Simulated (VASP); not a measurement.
# HfSi2B2 (I4/mmm) in VASP: relaxation of cell and atoms with PBE

Aim: the relaxation of cell and atoms of HfSi2B2 with PBE.

Program: VASP 6.6.1. These are calculated values, not measurements. Logs are shortened: lines on timing, memory, paths and dates and some standing lists are left out, and cuts for length are marked.

## 1. The cell of the first run

Symmetry: I4/mmm, No. 139, tetragonal system. Conventional cell: a = 3.602 Å, b = 3.602 Å, c = 9.246 Å, α = 90.00°, β = 90.00°, γ = 90.00°. Hf (site symmetry 4/mmm) has 10 Si at 2.82 to 3.41 Å and 8 B at 2.93 Å and 4 Hf at 3.60 Å within 3.7 Å. Within 2.9 Å of Si (site symmetry 4mm) lie 4 B at 2.11 Å and 1 Si at 2.42 Å and 4 Hf at 2.82 Å. B (site symmetry -4m2) has 4 Si at 2.11 Å and 4 B at 2.55 Å within 2.8 Å.

The cell was generated, and may not be a known phase.

## 2. Relaxation of cell and atoms, PBE

INCAR reads:

```
SYSTEM = HfSi2B2
ALGO     = Normal         ! electronic algorithm
EDIFF    = 1E-7           ! SCF threshold, eV
EDIFFG   = -0.01          ! ionic threshold
ENCUT    = 600            ! plane-wave cutoff, eV
GGA      = PE             ! functional
IBRION   = 2              ! ionic algorithm
ISIF     = 3              ! what is computed and relaxed
ISMEAR   = 0              ! smearing method
LASPH    = .TRUE.         ! aspherical terms in the spheres
LCHARG   = .FALSE.        ! write CHGCAR
LREAL    = .FALSE.        ! projectors in reciprocal space
LWAVE    = .FALSE.        ! write WAVECAR
NELM     = 100            ! most SCF steps
NSW      = 100            ! ionic steps
PREC     = Accurate       ! precision mode
SIGMA    = 0.1            ! smearing width, eV
```

KPOINTS reads:

```
k-points
0
G
  14 14 14
  0 0 0
```

POSCAR reads:

```
HfSi2B2
1.0
   -1.8012024300      1.8012024300      4.6228816600
    1.8012024300     -1.8012024300      4.6228816600
    1.8012024300      1.8012024300     -4.6228816600
Hf Si B
1 2 2
Direct
    0.0000000000      0.0000000000      0.0000000000
    0.6308742800      0.6308742800      0.0000000000
    0.3691257200      0.3691257200      0.0000000000
    0.7500000000      0.2500000000      0.5000000000
    0.2500000000      0.7500000000      0.5000000000
```

Potentials or basis: VASP PAW PBE potentials, release 64 (Hf_pv, Si, B).

Run with:

```
> cat potpaw_PBE.64/Hf_pv/POTCAR potpaw_PBE.64/Si/POTCAR potpaw_PBE.64/B/POTCAR > POTCAR
> mpirun -np 1 vasp_std > vasp.out
```

OUTCAR:

```text
SYSTEM = HfSi2B2
   EDIFF = 1E-7
   EDIFFG = -0.01
   ENCUT = 600
   GGA = PE
   IBRION = 2
   ISIF = 3
   ISMEAR = 0
   LASPH = .TRUE.
   LREAL = .FALSE.
   NELM = 100
   NSW = 100
   PREC = Accurate

 ion  position               nearest neighbor table
   1  0.000  0.000  0.000-   2 2.82   2 2.82   2 2.82   3 2.82   2 2.82   3 2.82   3 2.82   3 2.82
                             5 2.93   4 2.93   5 2.93   4 2.93   4 2.93   4 2.93   5 2.93   5 2.93
   2  0.631  0.631  0.000-   5 2.11   4 2.11   4 2.11   5 2.11   3 2.42   1 2.82   1 2.82   1 2.82
                             1 2.82   1 3.41
   3  0.369  0.369  0.000-   4 2.11   5 2.11   5 2.11   4 2.11   2 2.42   1 2.82   1 2.82   1 2.82
                             1 2.82   1 3.41
   4  0.750  0.250  0.500-   3 2.11   2 2.11   3 2.11   2 2.11   1 2.93   1 2.93   1 2.93   1 2.93

   5  0.250  0.750  0.500-   3 2.11   2 2.11   3 2.11   2 2.11   1 2.93   1 2.93   1 2.93   1 2.93

  LATTYP: Found a body centered tetragonal cell.
 ALAT       =     3.6024048600
 C/A-ratio  =     2.5665530886

  Lattice vectors:

 A1 = (  -1.8012024300,   1.8012024300,   4.6228816600)
 A2 = (   1.8012024300,  -1.8012024300,   4.6228816600)
 A3 = (   1.8012024300,   1.8012024300,  -4.6228816600)

Analysis of symmetry for initial positions (statically):
=====================================================================
 Subroutine PRICEL returns:
 Original cell was already a primitive cell.

 Routine SETGRP: Setting up the symmetry group for a
 body centered tetragonal supercell.

 Subroutine GETGRP returns: Found 16 space group operations
 (whereof 16 operations were pure point group operations)
 out of a pool of 16 trial point group operations.

The static configuration has the point symmetry D_4h.

Analysis of symmetry for dynamics (positions and initial velocities):
=====================================================================
 Subroutine PRICEL returns:
 Original cell was already a primitive cell.

 Routine SETGRP: Setting up the symmetry group for a
 body centered tetragonal supercell.

 Subroutine GETGRP returns: Found 16 space group operations
 (whereof 16 operations were pure point group operations)
 out of a pool of 16 trial point group operations.

The dynamic configuration has the point symmetry D_4h.

 Subroutine INISYM returns: Found 16 space group operations
 (whereof 16 operations are pure point group operations),
 and found     1 'primitive' translations

----------------------------------------------------------------------------------------

                                     Primitive cell

  volume of cell :      59.9926

  direct lattice vectors                    reciprocal lattice vectors
    -1.801202430  1.801202430  4.622881660     0.000000000  0.277592341  0.108157646
     1.801202430 -1.801202430  4.622881660     0.277592341  0.000000000  0.108157646
     1.801202430  1.801202430 -4.622881660     0.277592341  0.277592341  0.000000000

  length of vectors
     5.278228418  5.278228418  5.278228418     0.297918755  0.297918755  0.392574854

  position of ions in fractional coordinates (direct lattice)
     0.000000000  0.000000000  0.000000000
     0.630874280  0.630874280  0.000000000
     0.369125720  0.369125720  0.000000000
     0.750000000  0.250000000  0.500000000
     0.250000000  0.750000000  0.500000000

  ion indices of the primitive-cell ions
   primitive index   ion index
                 1           1
                 2           2
                 3           3
                 4           4
                 5           5

----------------------------------------------------------------------------------------

 KPOINTS: k-points

Automatic generation of k-mesh.
 Grid dimensions read from file:
 generate k-points for:   14   14   14

 Generating k-lattice:

  Cartesian coordinates                     Fractional coordinates (reciprocal lattice)
     0.000000000  0.019828024  0.007725546     0.071428571 -0.000000000  0.000000000
     0.019828024  0.000000000  0.007725546    -0.000000000  0.071428571  0.000000000
     0.019828024  0.019828024  0.000000000     0.000000000  0.000000000  0.071428571

  Length of vectors
     0.021279911  0.021279911  0.028041061

  Shift w.r.t. Gamma in fractional coordinates (k-lattice)
     0.000000000  0.000000000  0.000000000

 Subroutine IBZKPT returns following result:
 ===========================================

 Found    244 irreducible k-points:

 Following reciprocal coordinates:
            Coordinates               Weight
  0.000000  0.000000  0.000000      1.000000
  0.071429  0.000000 -0.000000      8.000000
  0.142857  0.000000 -0.000000      8.000000
  0.214286  0.000000 -0.000000      8.000000
  0.285714  0.000000 -0.000000      8.000000
  0.357143  0.000000 -0.000000      8.000000
[... 16 lines left out ...]
  0.214286  0.142857 -0.000000     16.000000
  0.285714  0.142857 -0.000000     16.000000
 [... further k-points ...]
   k-points           NKPTS =    244   k-points in BZ     NKDIM =    244   number of bands    NBANDS=     16
   number of dos      NEDOS =    301   number of ions     NIONS =      5
   total plane-waves  NPLWV =  74088
   dimension x,y,z NGX =    42 NGY =   42 NGZ =   42
   dimension x,y,z NGXF=    84 NGYF=   84 NGZF=   84
   ions per type =               1   2   2
   NGX,Y,Z   is equivalent  to a cutoff of  13.23, 13.23, 13.23 a.u.
   NGXF,Y,Z  is equivalent  to a cutoff of  26.46, 26.46, 26.46 a.u.
 SYSTEM =  HfSi2B2
   PREC   = accura    normal or accurate (medium, high low for compatibility)
   ISTART =      0    job   : 0-new  1-cont  2-samecut
   ICHARG =      2    charge: 1-file 2-atom 10-const
   ISPIN  =      1    spin polarized calculation?
   LNONCOLLINEAR =      F non collinear calculations
   LSORBIT =      F    spin-orbit coupling
   LASPH  =      T    aspherical Exc in radial PAW
   ENCUT  =  600.0 eV  44.10 Ry    6.64 a.u.  10.54 10.54 10.54*2*pi/ulx,y,z
   NELM   =    100;   NELMIN=  2; NELMDL= -5     # of ELM steps
   EDIFF  = 0.1E-06   stopping-criterion for ELM
   LREAL  =      F    real-space projection
   EDIFFG = -.1E-01   stopping-criterion for IOM
   NSW    =    100    number of steps for IOM
   IBRION =      2    ionic relax: 0-MD 1-quasi-New 2-CG
   NFREE  =      1    steps in history (QN), initial steepest desc. (CG)
   ISIF   =      3    stress and relaxation
   ISYM   =      2    0-nonsym 1-usesym 2-fastsym
   POTIM  = 0.5000    time-step for ionic-motion
   TEBEG  =    0.0;   TEEND  =   0.0 temperature during run
   PSTRESS=    0.0 pullay stress
   NELECT =      24.0000    total number of electrons
   NUPDOWN=      -1.0000    fix difference up-down
   EMIN   =  10.00;   EMAX   =-10.00  energy-range for DOS
   EFERMI =   0.00;   METHOD = LEGACY
   ISMEAR =     0;   SIGMA  =   0.10  broadening in eV -4-tet -1-fermi 0-gaus
   EFERMI_NEDOS =   21; number of points for ismear=-14 and -15
   IALGO  =     38    algorithm
   IMIX   =      4    mixing-type and parameters
     AMIX     =   0.40;   BMIX     =  1.00
     AMIX_MAG =   1.60;   BMIX_MAG =  1.00
  volume/ion in A,a.u.               =      12.00        80.97
  Fermi-wavevector in a.u.,A,eV,Ry     =   1.206274  2.279527 19.797797  1.455097
  Thomas-Fermi vector in A             =   2.341946
   LORBIT       =      0    0 simple, 1 ext, 2 COOP (PROOUT), +10 PAW based schemes
   GGA     = PE    functional components
   LHFCALC =     F    Hartree Fock is set to
   AEXX    =    0.0000 exact exchange contribution
   IVDW    =     0    specifies the selected vdW correction
   LEPSILON=     F    determine dielectric tensor
   LRPA    =     F    only Hartree local field effects (RPA)
 conjugate gradient relaxation of ions
 non-spin polarized calculation
 Gauss-broadening in eV      SIGMA  =   0.10
  energy-cutoff  :      600.00
  volume of cell :       59.99
 maximum number of plane-waves:      2029
   NGX = 21   NGY = 21   NGZ = 21

--------------------------------------- Ionic step        1  -------------------------------------------

 number of electron      24.0000001 magnetization

 Free energy of the ion-electron system (eV)
  ---------------------------------------------------
  ext. energy  EPLUGINS =         0.00000000
  ---------------------------------------------------
  free energy    TOTEN  =       -31.60720726 eV

  energy without entropy =      -31.59519070  energy(sigma->0) =      -31.60119898

------------------------ aborting loop because EDIFF is reached ----------------------------------------

  FORCE on cell =-STRESS in cart. coord.  units (eV):
  Direction    XX          YY          ZZ          XY          YZ          ZX
  --------------------------------------------------------------------------------------
  -------------------------------------------------------------------------------------
  Total        3.2917428      3.2917428     -3.5354127      0.0000000      0.0000000     -0.0000000
  in kB       87.9100766     87.9100766    -94.4175847      0.0000000      0.0000000     -0.0000000
  external PRESSURE =      27.1341895 kB  Pullay stress =       0.0000000 kB
[... 98 lines left out ...]
  FREE ENERGIE OF THE ION-ELECTRON SYSTEM (eV)
  ---------------------------------------------------
  free  energy   TOTEN  =       -31.9080820031 eV

  energy  without entropy=      -31.8986071503  energy(sigma->0) =      -31.90334458

[... ionic steps 4 to 10 ...]

--------------------------------------- Ionic step       11  -------------------------------------------

 number of electron      24.0000000 magnetization

------------------------ aborting loop because EDIFF is reached ----------------------------------------
[... 73 lines left out ...]
--------------------------------------- Ionic step       13  -------------------------------------------

 number of electron      24.0000000 magnetization

 Free energy of the ion-electron system (eV)
  ---------------------------------------------------
  ext. energy  EPLUGINS =         0.00000000
  ---------------------------------------------------
  free energy    TOTEN  =       -32.57753554 eV

  energy without entropy =      -32.56364953  energy(sigma->0) =      -32.57059254

 E-fermi :   8.7381     XC(G=0): -11.6887

 val. band max:        8.7316704911   @ k =  -0.4286  -0.4286   0.2857
 cond. band min:       8.7467362118   @ k =  -0.2143   0.2143   0.0714
 fundamental gap:      0.0150657207
 Fermi energy:         8.7381219642

 k-point     1 :       0.0000    0.0000    0.0000
  band No.  band energies     occupation
      1     -23.0794      2.00000
      2     -23.0794      2.00000
      3     -22.9927      2.00000
      4      -5.5859      2.00000
      5       2.3331      2.00000
      6       2.3331      2.00000
[... 433 lines left out ...]
      3     -22.9980      2.00000
      4      -4.2673      2.00000
      5      -0.8576      2.00000
      6       1.0172      2.00000
[... 8 lines left out ...]
     15      10.3755      0.00000
     16      10.9799      0.00000

 [... further k-points ...]

------------------------ aborting loop because EDIFF is reached ----------------------------------------

  FORCE on cell =-STRESS in cart. coord.  units (eV):
  Direction    XX          YY          ZZ          XY          YZ          ZX
  --------------------------------------------------------------------------------------
  -------------------------------------------------------------------------------------
  Total        0.0252808      0.0252808     -0.0162830      0.0000000      0.0000000     -0.0000000
  in kB        0.6634598      0.6634598     -0.4273242      0.0000000      0.0000000     -0.0000000
  external PRESSURE =       0.2998651 kB  Pullay stress =       0.0000000 kB
[... 20 lines left out ...]
  FREE ENERGIE OF THE ION-ELECTRON SYSTEM (eV)
  ---------------------------------------------------
  free  energy   TOTEN  =       -32.5775355445 eV

  energy  without entropy=      -32.5636495281  energy(sigma->0) =      -32.57059254

 reached required accuracy - stopping structural energy minimisation
```

It took 29 min on 1 thread of Intel Xeon 6975P-C (Granite Rapids), shared host; peak memory 0.52 GiB.

Results:

```yaml
Free_energy: -32.5775 eV
Relaxed_volume: 12.21 Å³/atom
Relaxed_cell: a = 4.779 Å, b = 4.779 Å, c = 4.779 Å, α = 130.86°, β = 130.86°, γ = 72.04°
Space_group_after_relaxing_to_0.1_Å: I4/mmm (No. 139)
Energy_gained_by_relaxing: 194.1 meV/atom
Ionic_steps: 13
Pressure_after_relaxing: 0.0 GPa
Largest_force_after_relaxing: 0.009 eV/Å
Band_gap_on_the_k_mesh: zero (bands 12 and 13 overlap by 2.81 eV)
```

Forces in eV/Å, atoms in the order of the input:
```
Hf   0.000  0.000  0.000
Si   0.000  0.000  0.009
Si   0.000  0.000 -0.009
B    0.000  0.000  0.000
B    0.000  0.000  0.000
```

Step by step:
```
step  energy change (eV)  largest force (eV/Å)  pressure (GPa)  volume (Å³)
   1              0.0000                0.2414            2.71        59.99
   2             -0.2473                0.8297           -2.77        61.69
   3             -0.3009                1.7174           -5.20        62.69
   4             -0.4569                1.8677           -4.35        62.18
   5             -0.7806                2.3511            2.02        60.22
   6             -0.9412                0.3917            2.26        60.39
   7             -0.9419                0.2587            2.36        60.41
   8             -0.9665                0.1928           -0.08        61.13
   9             -0.9680                0.1716           -0.86        61.38
  10             -0.9702                0.0557           -0.17        61.12
  11             -0.9703                0.0193            0.05        61.04
  12             -0.9703                0.0163            0.06        61.03
  13             -0.9703                0.0086            0.03        61.05
```

Final structure:
```xyz
5
Lattice="-1.9872 1.9872 3.8650 1.9872 -1.9872 3.8650 1.9872 1.9872 -3.8650" Properties=species:S:1:pos:R:3 pbc="T T T"
Hf    0.0000    0.0000    0.0000
Si    0.0000    0.0000    5.0408
Si    0.0000    0.0000    2.6893
B     0.0000    1.9872    1.9325
B     1.9872    0.0000    1.9325
```

Caveat: spin-orbit coupling is left out, which moves the levels of the heavy elements.
